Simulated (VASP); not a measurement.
# Sc3B2N (P6/mmm) in VASP: single point with PBE

Aim: the single point of Sc3B2N with PBE.

Program: VASP 6.6.1. These are calculated values, not measurements. Logs are shortened: lines on timing, memory, paths and dates and some standing lists are left out, and cuts for length are marked.

## 1. The cell of the first run

Symmetry: P6/mmm, No. 191, hexagonal system. The conventional cell has a = 6.364 Å, b = 6.364 Å, c = 3.070 Å, α = 90.00°, β = 90.00°, γ = 120.00°. Sc (site symmetry mmm) has 4 B at 2.39 Å and 6 Sc at 3.07 to 3.18 Å within 3.2 Å. Within 3.2 Å of B (site symmetry -6m2) lie 6 Sc at 2.39 Å and 2 B at 3.07 Å. N (site symmetry 6/mmm) has 2 N at 3.07 Å and 12 Sc at 3.53 Å and 6 B at 3.67 Å within 4.0 Å.

The cell was generated, and may not be a known phase.

## 2. Single point, PBE, collinear spin, ferromagnetic start

INCAR reads:

```
SYSTEM = Sc3B2N
PREC = Accurate
ENCUT = 520
EDIFF = 1E-7
ISMEAR = 0
SIGMA = 0.1
LREAL = .False.
LASPH = .True.
NELM = 150
ALGO = Normal
ISIF = 2
LWAVE = .False.
LCHARG = .False.
ISPIN = 2
MAGMOM = 0 0 0 0 0 1.26
LORBIT = 11
LMAXMIX = 4
GGA = PE
NBANDS = 35
```

KPOINTS reads:

```
Automatic mesh
0
Gamma
  6 6 12
  0 0 0
```

POSCAR reads:

```
Sc3B2N
1.0
    6.3637251481      0.0000000000      0.0000000000
   -3.1818625740      5.5111476409      0.0000000000
    0.0000000000      0.0000000000      3.0695420271
Sc B N
3 2 1
Direct
    0.5000000000      0.0000000000      0.5000000000
    0.5000000000      0.5000000000      0.5000000000
    0.0000000000      0.5000000000      0.5000000000
    0.3333333333      0.6666666667      0.0000000000
    0.6666666667      0.3333333333      0.0000000000
    0.0000000000      0.0000000000      0.0000000000
```

Potentials or basis: VASP PAW PBE potentials, release 64 (Sc_sv, B, N).

Launch:

```sh
$ cat potpaw_PBE.64/Sc_sv/POTCAR potpaw_PBE.64/B/POTCAR potpaw_PBE.64/N/POTCAR > POTCAR
$ mpirun -np 1 vasp_std > vasp.out
```

OUTCAR:

```text
SYSTEM = Sc3B2N
   PREC = Accurate
   ENCUT = 520
   EDIFF = 1E-7
   ISMEAR = 0
   LREAL = .False.
   LASPH = .True.
   NELM = 150
   ISIF = 2
   ISPIN = 2
   LORBIT = 11
   GGA = PE

 ion  position               nearest neighbor table
   1  0.500  0.000  0.500-   4 2.39   5 2.39   4 2.39   5 2.39   2 3.18   2 3.18   3 3.18   3 3.18

   2  0.500  0.500  0.500-   4 2.39   5 2.39   4 2.39   5 2.39   1 3.18   1 3.18   3 3.18   3 3.18

   3  0.000  0.500  0.500-   4 2.39   5 2.39   4 2.39   5 2.39   1 3.18   1 3.18   2 3.18   2 3.18

   4  0.333  0.667  0.000-   1 2.39   1 2.39   3 2.39   3 2.39   2 2.39   2 2.39
   5  0.667  0.333  0.000-   1 2.39   1 2.39   3 2.39   3 2.39   2 2.39   2 2.39
   6  0.000  0.000  0.000-

  LATTYP: Found a hexagonal cell.
 ALAT       =     6.3637251481
 C/A-ratio  =     0.4823498746

  Lattice vectors:

 A1 = (   6.3637251481,   0.0000000000,   0.0000000000)
 A2 = (  -3.1818625740,   5.5111476409,   0.0000000000)
 A3 = (   0.0000000000,   0.0000000000,   3.0695420271)

Analysis of symmetry for initial positions (statically):
=====================================================================
 Subroutine PRICEL returns:
 Original cell was already a primitive cell.

 Routine SETGRP: Setting up the symmetry group for a
 hexagonal supercell.

 Subroutine GETGRP returns: Found 24 space group operations
 (whereof 24 operations were pure point group operations)
 out of a pool of 24 trial point group operations.

The static configuration has the point symmetry D_6h.

Analysis of symmetry for dynamics (positions and initial velocities):
=====================================================================
 Subroutine PRICEL returns:
 Original cell was already a primitive cell.

 Routine SETGRP: Setting up the symmetry group for a
 hexagonal supercell.

 Subroutine GETGRP returns: Found 24 space group operations
 (whereof 24 operations were pure point group operations)
 out of a pool of 24 trial point group operations.

The dynamic configuration has the point symmetry D_6h.

Analysis of structural, dynamic, and magnetic symmetry:
=====================================================================
 Subroutine PRICEL returns:
 Original cell was already a primitive cell.

 Routine SETGRP: Setting up the symmetry group for a
 hexagonal supercell.
[... 143 lines left out ...]
   LRPA    =     F    only Hartree local field effects (RPA)
 spin polarized calculation
 Gauss-broadening in eV      SIGMA  =   0.10
  energy-cutoff  :      520.00
  volume of cell :      107.65
 maximum number of plane-waves:      2952
 NGX is ok and might be reduce to    48

 number of electron      43.9999996 magnetization       1.7015274

 Free energy of the ion-electron system (eV)
  ---------------------------------------------------
  ext. energy  EPLUGINS =         0.00000000
  ---------------------------------------------------
  free energy    TOTEN  =       -35.57095653 eV

  energy without entropy =      -35.54683889  energy(sigma->0) =      -35.55889771

 E-fermi :   2.5234     XC(G=0):  -9.6539

 val. band max:        2.5187146825   @ k =   0.0000   0.0000   0.0000
 cond. band min:       2.5251925723   @ k =   0.1667   0.0000   0.1667
 fundamental gap:      0.0064778899
 Fermi energy:         2.5233513986

 spin component 1

 k-point     1 :       0.0000    0.0000    0.0000
  band No.  band energies     occupation
      1     -46.4782      1.00000
      2     -46.4349      1.00000
      3     -46.4349      1.00000
      4     -25.3442      1.00000
      5     -25.3442      1.00000
      6     -25.2164      1.00000
[... 877 lines left out ...]
     33       5.8804      0.00000
     34       6.4791      0.00000

 [... further k-points ...]

 spin component 2

 k-point     1 :       0.0000    0.0000    0.0000
  band No.  band energies     occupation
      1     -46.4743      1.00000
      2     -46.4308      1.00000
      3     -46.4308      1.00000
      4     -25.3686      1.00000
      5     -25.3686      1.00000
      6     -25.2207      1.00000
[... 877 lines left out ...]
     33       5.8937      0.00000
     34       6.5220      0.00000

 [... further k-points ...]

 [bands above 34 left out]

------------------------ aborting loop because EDIFF is reached ----------------------------------------

  FORCE on cell =-STRESS in cart. coord.  units (eV):
  Direction    XX          YY          ZZ          XY          YZ          ZX
  --------------------------------------------------------------------------------------
  -------------------------------------------------------------------------------------
  Total        0.0929335      0.0929335      0.1352917      0.0000000      0.0000000     -0.0000000
  in kB        1.3831071      1.3831071      2.0135141      0.0000000      0.0000000     -0.0000000
  external PRESSURE =       1.5932428 kB  Pullay stress =       0.0000000 kB

 VOLUME and BASIS-vectors are now :
 -----------------------------------------------------------------------------
  energy-cutoff  :      520.00
  volume of cell :      107.65
      direct lattice vectors                 reciprocal lattice vectors
     6.363725148  0.000000000  0.000000000     0.157140665  0.090725205  0.000000000
    -3.181862574  5.511147641  0.000000000     0.000000000  0.181450410  0.000000000
     0.000000000  0.000000000  3.069542027     0.000000000  0.000000000  0.325781498

 POSITION                                       TOTAL-FORCE (eV/Angst)
 -----------------------------------------------------------------------------------
      3.18186      0.00000      1.53477         0.000000      0.000000      0.000000
      1.59093      2.75557      1.53477         0.000000      0.000000      0.000000
     -1.59093      2.75557      1.53477         0.000000      0.000000      0.000000
     -0.00000      3.67410      0.00000        -0.000000      0.000000      0.000000
      3.18186      1.83705      0.00000         0.000000     -0.000000     -0.000000
      0.00000      0.00000      0.00000        -0.000000      0.000000      0.000000
 -----------------------------------------------------------------------------------
    total drift:                               -0.000000      0.000000     -0.000000

  FREE ENERGIE OF THE ION-ELECTRON SYSTEM (eV)
  ---------------------------------------------------
  free  energy   TOTEN  =       -35.5709565301 eV

  energy  without entropy=      -35.5468388930  energy(sigma->0) =      -35.55889771

 total charge

# of ion       s       p       d       tot
------------------------------------------
    1        2.238   6.173   1.068   9.479
    2        2.238   6.173   1.068   9.479
    3        2.238   6.173   1.068   9.479
    4        0.761   1.029   0.000   1.790
    5        0.761   1.029   0.000   1.790
    6        1.347   1.960   0.000   3.307
--------------------------------------------------
tot          9.584  22.535   3.205  35.324

 magnetization (x)

# of ion       s       p       d       tot
------------------------------------------
    1       -0.000  -0.003   0.011   0.007
    2       -0.000  -0.003   0.011   0.007
    3       -0.000  -0.003   0.011   0.007
    4        0.006   0.023   0.000   0.029
    5        0.006   0.023   0.000   0.029
    6        0.029   1.148   0.000   1.176
--------------------------------------------------
tot          0.039   1.184   0.032   1.255
```

stdout:

```text
POSCAR found type information on POSCAR ScB N
 POSCAR found :  3 types and       6 ions
 scaLAPACK will be used
 LDA part: xc-table for (Slater+PW92), standard interpolation
 POSCAR, INCAR and KPOINTS ok, starting setup
 FFT: planning ... GRIDC
 FFT: planning ... GRID_SOFT
 FFT: planning ... GRID
 WAVECAR not read
 entering main loop
```

It took 11 min on 1 thread of Intel Xeon 8481C, shared host; peak memory 0.45 GiB.

What came out:

```yaml
Free_energy: -35.5710 eV
Pressure: 0.2 GPa
Net_moment: 1.70 μB per cell
Site_moments: Sc +0.01; B +0.03; N +1.18 μB
Valence_electrons_inside_the_program's_atomic_spheres: Sc 9.48; B 1.79; N 3.31
```
